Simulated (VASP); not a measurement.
# Mn4Ga (C2/m) in VASP: single point with PBE

Aim: the single point of Mn4Ga with PBE.

Everything below comes from runs of VASP 6.6.1. Logs are shortened: lines on timing, memory, paths and dates and some standing lists are left out, and cuts for length are marked.

### 1 The cell of the first run

The typed cell holds 5 atoms: a = 4.430 Å, b = 4.430 Å, c = 5.664 Å, α = 129.76°, β = 129.76°, γ = 50.48°.

The cell was generated, and may not be a known phase.

### 2 Single point, PBE, collinear spin, antiferromagnetic start

Contents of INCAR:

```
SYSTEM = Mn4Ga
  PREC = Accurate
  ENCUT = 520
  EDIFF = 1E-6
  ISMEAR = 0
  SIGMA = 0.1
  LREAL = .False.
  LASPH = .True.
  NELM = 150
  ALGO = Normal
  ISIF = 2
  LWAVE = .False.
  LCHARG = .False.
  ISPIN = 2
  MAGMOM = 2.17 2.17 -2.17 -2.17 0
  LORBIT = 11
  LMAXMIX = 4
  GGA = PE
  NBANDS = 44
```

Contents of KPOINTS:

```
Automatic mesh
0
Gamma
  6 6 4
  0 0 0
```

Contents of POSCAR:

```
Mn4Ga
1.0
    4.0074288000     -1.8893150000      0.0000000000
    4.0074288000      1.8893150000      0.0000000000
   -4.0051640000      0.0000000000      4.0054565000
Mn Ga
4 1
Direct
    0.2957540000      0.2957540000      0.2084180000
    0.7042460000      0.7042460000      0.7915820000
    0.0873700000      0.0873700000      0.3832050000
    0.9126300000      0.9126300000      0.6167950000
    0.5000000000      0.5000000000      0.0000000000
```

Potentials or basis: VASP PAW PBE potentials, release 64 (Mn_pv, Ga_d).

Launch:

```sh
$ cat potpaw_PBE.64/Mn_pv/POTCAR potpaw_PBE.64/Ga_d/POTCAR > POTCAR
$ mpirun -np 1 vasp_std > vasp.out
```

OUTCAR:

```text
SYSTEM = Mn4Ga
   PREC = Accurate
   ENCUT = 520
   EDIFF = 1E-6
   ISMEAR = 0
   LREAL = .False.
   LASPH = .True.
   NELM = 150
   ISIF = 2
   ISPIN = 2
   LORBIT = 11
   GGA = PE

 ion  position               nearest neighbor table
   1  0.296  0.296  0.208-   4 2.47   3 2.47   2 2.52   5 2.57   5 2.57   4 2.59   4 2.59   3 2.60
                             3 2.60   5 2.61   2 2.69   2 2.69
   2  0.704  0.704  0.792-   3 2.47   4 2.47   1 2.52   5 2.57   5 2.57   3 2.59   3 2.59   4 2.60
                             4 2.60   5 2.61   1 2.69   1 2.69
   3  0.087  0.087  0.383-   2 2.47   1 2.47   4 2.52   5 2.57   5 2.57   2 2.59   2 2.59   1 2.60
                             1 2.60   5 2.61   4 2.69   4 2.69
   4  0.913  0.913  0.617-   1 2.47   2 2.47   3 2.52   5 2.57   5 2.57   1 2.59   1 2.59   2 2.60
                             2 2.60   5 2.61   3 2.69   3 2.69
   5  0.500  0.500  0.000-   3 2.57   3 2.57   4 2.57   4 2.57   2 2.57   1 2.57   2 2.57   1 2.57
                             4 2.61   3 2.61   2 2.61   1 2.61

  Warning from LATTYP: Got some problem with cell dimensions!
  Tried to take original basis but could not verify dimensions!
  LATTYP: Found a base centered monoclinic cell.
 ALAT       =     8.0109142806
 B/A-ratio  =     0.4716852369
 C/A-ratio  =     0.7070808503
 COS(beta)  =    -0.7067326832

  Lattice vectors:

 A1 = (  -0.0022648000,   1.8893150000,  -4.0054565000)
 A2 = (  -0.0022648000,  -1.8893150000,  -4.0054565000)
 A3 = (  -4.0051640000,   0.0000000000,   4.0054565000)

Analysis of symmetry for initial positions (statically):
=====================================================================
 Subroutine PRICEL returns:
 Original cell was already a primitive cell.

 Routine SETGRP: Setting up the symmetry group for a
 base centered monoclinic supercell.

 Subroutine GETGRP returns: Found  4 space group operations
 (whereof  4 operations were pure point group operations)
 out of a pool of  4 trial point group operations.

The static configuration has the point symmetry C_2h.

Analysis of symmetry for dynamics (positions and initial velocities):
=====================================================================
 Subroutine PRICEL returns:
 Original cell was already a primitive cell.

 Routine SETGRP: Setting up the symmetry group for a
 base centered monoclinic supercell.

 Subroutine GETGRP returns: Found  4 space group operations
 (whereof  4 operations were pure point group operations)
 out of a pool of  4 trial point group operations.

The dynamic configuration has the point symmetry C_2h.

Analysis of structural, dynamic, and magnetic symmetry:
=====================================================================
 Subroutine PRICEL returns:
 Original cell was already a primitive cell.

 Routine SETGRP: Setting up the symmetry group for a
 base centered monoclinic supercell.

 Subroutine GETGRP returns: Found  4 space group operations
 (whereof  4 operations were pure point group operations)
 out of a pool of  4 trial point group operations.

The overall configuration has the point symmetry C_2h.

 Subroutine INISYM returns: Found  4 space group operations
 (whereof  4 operations are pure point group operations),
 and found     1 'primitive' translations

----------------------------------------------------------------------------------------

                                     Primitive cell

  volume of cell :      60.6530

  direct lattice vectors                    reciprocal lattice vectors
     4.007428800 -1.889315000  0.000000000     0.124768280 -0.264646181  0.124759169
     4.007428800  1.889315000  0.000000000     0.124768280  0.264646181  0.124759169
    -4.005164000  0.000000000  4.005456500     0.000000000  0.000000000  0.249659433

  length of vectors
     4.430462364  4.430462364  5.664364081     0.318071651  0.318071651  0.249659433

  position of ions in fractional coordinates (direct lattice)
     0.295754000  0.295754000  0.208418000
     0.704246000  0.704246000  0.791582000
     0.087370000  0.087370000  0.383205000
     0.912630000  0.912630000  0.616795000
     0.500000000  0.500000000  0.000000000

  ion indices of the primitive-cell ions
   primitive index   ion index
                 1           1
                 2           2
                 3           3
                 4           4
                 5           5

----------------------------------------------------------------------------------------

 KPOINTS: Automatic mesh

Automatic generation of k-mesh.
 Grid dimensions read from file:
 generate k-points for:    6    6    4

 Generating k-lattice:

  Cartesian coordinates                     Fractional coordinates (reciprocal lattice)
     0.020794713 -0.044107697  0.020793195     0.166666667 -0.000000000 -0.000000000
     0.020794713  0.044107697  0.020793195    -0.000000000  0.166666667 -0.000000000
     0.000000000  0.000000000  0.062414858     0.000000000  0.000000000  0.250000000

  Length of vectors
     0.053011942  0.053011942  0.062414858

  Shift w.r.t. Gamma in fractional coordinates (k-lattice)
     0.000000000  0.000000000  0.000000000

 Subroutine IBZKPT returns following result:
 ===========================================

 Found     47 irreducible k-points:

 Following reciprocal coordinates:
            Coordinates               Weight
  0.000000  0.000000  0.000000      1.000000
  0.166667  0.000000 -0.000000      4.000000
  0.333333  0.000000  0.000000      4.000000
  0.500000  0.000000  0.000000      2.000000
  0.166667  0.166667 -0.000000      2.000000
  0.333333  0.166667  0.000000      4.000000
[... 16 lines left out ...]
 -0.333333  0.166667  0.250000      4.000000
 -0.166667  0.166667  0.250000      4.000000
 [... further k-points ...]
   k-points           NKPTS =     47   k-points in BZ     NKDIM =     47   number of bands    NBANDS=     44
   number of dos      NEDOS =    301   number of ions     NIONS =      5
   total plane-waves  NPLWV =  54432
   dimension x,y,z NGX =    36 NGY =   36 NGZ =   42
   dimension x,y,z NGXF=    72 NGYF=   72 NGZF=   84
   ions per type =               4   1
   NGX,Y,Z   is equivalent  to a cutoff of  13.51, 13.51, 12.33 a.u.
   NGXF,Y,Z  is equivalent  to a cutoff of  27.02, 27.02, 24.65 a.u.
 SYSTEM =  Mn4Ga
   PREC   = accura    normal or accurate (medium, high low for compatibility)
   ISTART =      0    job   : 0-new  1-cont  2-samecut
   ICHARG =      2    charge: 1-file 2-atom 10-const
   ISPIN  =      2    spin polarized calculation?
   LNONCOLLINEAR =      F non collinear calculations
   LSORBIT =      F    spin-orbit coupling
   LASPH  =      T    aspherical Exc in radial PAW
   ENCUT  =  520.0 eV  38.22 Ry    6.18 a.u.   8.24  8.24 10.53*2*pi/ulx,y,z
   NELM   =    150;   NELMIN=  2; NELMDL= -5     # of ELM steps
   EDIFF  = 0.1E-05   stopping-criterion for ELM
   LREAL  =      F    real-space projection
   EDIFFG = 0.1E-04   stopping-criterion for IOM
   NSW    =      0    number of steps for IOM
   IBRION =     -1    ionic relax: 0-MD 1-quasi-New 2-CG
   NFREE  =      0    steps in history (QN), initial steepest desc. (CG)
   ISIF   =      2    stress and relaxation
   ISYM   =      2    0-nonsym 1-usesym 2-fastsym
   POTIM  = 0.5000    time-step for ionic-motion
   TEBEG  =    0.0;   TEEND  =   0.0 temperature during run
   PSTRESS=    0.0 pullay stress
   NELECT =      65.0000    total number of electrons
   NUPDOWN=      -1.0000    fix difference up-down
   EMIN   =  10.00;   EMAX   =-10.00  energy-range for DOS
   EFERMI =   0.00;   METHOD = LEGACY
   ISMEAR =     0;   SIGMA  =   0.10  broadening in eV -4-tet -1-fermi 0-gaus
   EFERMI_NEDOS =   21; number of points for ismear=-14 and -15
   IALGO  =     38    algorithm
   IMIX   =      4    mixing-type and parameters
     AMIX     =   0.40;   BMIX     =  1.00
     AMIX_MAG =   1.60;   BMIX_MAG =  1.00
  volume/ion in A,a.u.               =      12.13        81.86
  Fermi-wavevector in a.u.,A,eV,Ry     =   1.675310  3.165877 38.186983  2.806664
  Thomas-Fermi vector in A             =   2.759952
   LORBIT       =     11    0 simple, 1 ext, 2 COOP (PROOUT), +10 PAW based schemes
   GGA     = PE    functional components
   LHFCALC =     F    Hartree Fock is set to
   AEXX    =    0.0000 exact exchange contribution
   IVDW    =     0    specifies the selected vdW correction
   LEPSILON=     F    determine dielectric tensor
   LRPA    =     F    only Hartree local field effects (RPA)
 spin polarized calculation
 Gauss-broadening in eV      SIGMA  =   0.10
  energy-cutoff  :      520.00
  volume of cell :       60.65
 maximum number of plane-waves:      1668
 NGX is ok and might be reduce to    36

 number of electron      64.9999998 magnetization       0.0232381

 number of electron      64.9999999 magnetization      -0.0061600

 Free energy of the ion-electron system (eV)
  ---------------------------------------------------
  ext. energy  EPLUGINS =         0.00000000
  ---------------------------------------------------
  free energy    TOTEN  =       -39.02457742 eV

  energy without entropy =      -38.99366082  energy(sigma->0) =      -39.00911912

 E-fermi :   9.3307     XC(G=0): -13.2781

 val. band max:        9.3271795259   @ k =  -0.3333   0.3333   0.5000
 cond. band min:       9.3373881252   @ k =   0.3333   0.0000   0.0000
 fundamental gap:      0.0102085993
 Fermi energy:         9.3307343841

 spin component 1

 k-point     1 :       0.0000    0.0000    0.0000
  band No.  band energies     occupation
      1     -39.7292      1.00000
      2     -39.6665      1.00000
      3     -39.6651      1.00000
      4     -39.6511      1.00000
      5     -39.6119      1.00000
      6     -39.5278      1.00000
[... 36 lines left out ...]
     43      15.8722      0.00000
     44      16.3012      0.00000

 k-point     2 :       0.1667    0.0000   -0.0000
  band No.  band energies     occupation
      1     -39.7283      1.00000
      2     -39.6783      1.00000
      3     -39.6672      1.00000
      4     -39.6442      1.00000
      5     -39.6064      1.00000
      6     -39.5286      1.00000
[... 1026 lines left out ...]
 k-point    24 :      -0.1667    0.1667    0.2500
  band No.  band energies     occupation
      1     -39.7270      1.00000
      2     -39.6953      1.00000
      3     -39.6726      1.00000
      4     -39.6326      1.00000
      5     -39.5919      1.00000
      6     -39.5361      1.00000
[... 36 lines left out ...]
     43      14.7289      0.00000
     44      16.1591      0.00000

 [... further k-points ...]

 spin component 2

 k-point     1 :       0.0000    0.0000    0.0000
  band No.  band energies     occupation
      1     -39.7298      1.00000
      2     -39.6673      1.00000
      3     -39.6653      1.00000
      4     -39.6538      1.00000
      5     -39.6112      1.00000
      6     -39.5276      1.00000
[... 36 lines left out ...]
     43      15.8718      0.00000
     44      16.2993      0.00000

 k-point     2 :       0.1667    0.0000   -0.0000
  band No.  band energies     occupation
      1     -39.7307      1.00000
      2     -39.6767      1.00000
      3     -39.6696      1.00000
      4     -39.6456      1.00000
      5     -39.6061      1.00000
      6     -39.5276      1.00000
[... 1026 lines left out ...]
 k-point    24 :      -0.1667    0.1667    0.2500
  band No.  band energies     occupation
      1     -39.7299      1.00000
      2     -39.6868      1.00000
      3     -39.6735      1.00000
      4     -39.6370      1.00000
      5     -39.6047      1.00000
      6     -39.5274      1.00000
[... 36 lines left out ...]
     43      14.5146      0.00000
     44      16.1439      0.00000

 [... further k-points ...]

------------------------ aborting loop because EDIFF is reached ----------------------------------------

  FORCE on cell =-STRESS in cart. coord.  units (eV):
  Direction    XX          YY          ZZ          XY          YZ          ZX
  --------------------------------------------------------------------------------------
  -------------------------------------------------------------------------------------
  Total        0.3290485      0.1632184      0.3008953      0.0000000      0.0000000      0.0274757
  in kB        8.6919715      4.3114910      7.9482927      0.0000000      0.0000000      0.7257827
  external PRESSURE =       6.9839184 kB  Pullay stress =       0.0000000 kB

 VOLUME and BASIS-vectors are now :
 -----------------------------------------------------------------------------
  energy-cutoff  :      520.00
  volume of cell :       60.65
      direct lattice vectors                 reciprocal lattice vectors
     4.007428800 -1.889315000  0.000000000     0.124768280 -0.264646181  0.124759169
     4.007428800  1.889315000  0.000000000     0.124768280  0.264646181  0.124759169
    -4.005164000  0.000000000  4.005456500     0.000000000  0.000000000  0.249659433

 POSITION                                       TOTAL-FORCE (eV/Angst)
 -----------------------------------------------------------------------------------
      1.53568      0.00000      0.83481        -0.001827      0.000000      0.001277
      2.47402      0.00000      3.17065         0.001827      0.000000     -0.001277
     -0.83454      0.00000      1.53491        -0.006462      0.000000     -0.007654
      4.84423      0.00000      2.47055         0.006462      0.000000      0.007654
      4.00743      0.00000      0.00000        -0.000000     -0.000000      0.000000
 -----------------------------------------------------------------------------------
    total drift:                                0.000000      0.000000     -0.000000

  FREE ENERGIE OF THE ION-ELECTRON SYSTEM (eV)
  ---------------------------------------------------
  free  energy   TOTEN  =       -39.0245774175 eV

  energy  without entropy=      -38.9936608246  energy(sigma->0) =      -39.00911912

 total charge

# of ion       s       p       d       tot
------------------------------------------
    1        0.368   6.332   5.105  11.805
    2        0.368   6.332   5.105  11.805
    3        0.368   6.332   5.105  11.805
    4        0.368   6.332   5.105  11.805
    5        0.890   0.981  10.023  11.893
--------------------------------------------------
tot          2.363  26.309  30.442  59.115

 magnetization (x)

# of ion       s       p       d       tot
------------------------------------------
    1        0.026   0.026   2.010   2.062
    2        0.026   0.026   2.010   2.062
    3       -0.026  -0.026  -2.013  -2.065
    4       -0.026  -0.026  -2.013  -2.065
    5        0.000   0.000  -0.000   0.000
--------------------------------------------------
tot          0.000  -0.000  -0.006  -0.006
```

Run time: 10 min. Hardware: 1 thread of AMD EPYC 7R43 (Zen 3), shared host; peak memory 0.33 GiB.

Results:

```
Free energy                                           : -39.0246 eV
Pressure                                              : 0.7 GPa
Largest force                                         : 0.010 eV/Å
Net moment                                            : -0.01 μB per cell
Site moments                                          : Mn +2.06, -2.06 (each value once); Ga +0.00 μB
Valence electrons inside the program's atomic spheres : Mn 11.80; Ga 11.89
```

Forces on the atoms (eV/Å):
```
Mn  -0.002  0.000  0.001
Mn   0.002  0.000 -0.001
Mn  -0.006  0.000 -0.008
Mn   0.006  0.000  0.008
Ga   0.000  0.000  0.000
```

Caveat: the k points lie up to 0.39 Å⁻¹ apart; the antiferromagnetic order is the one typed at the start, and another may lie lower.
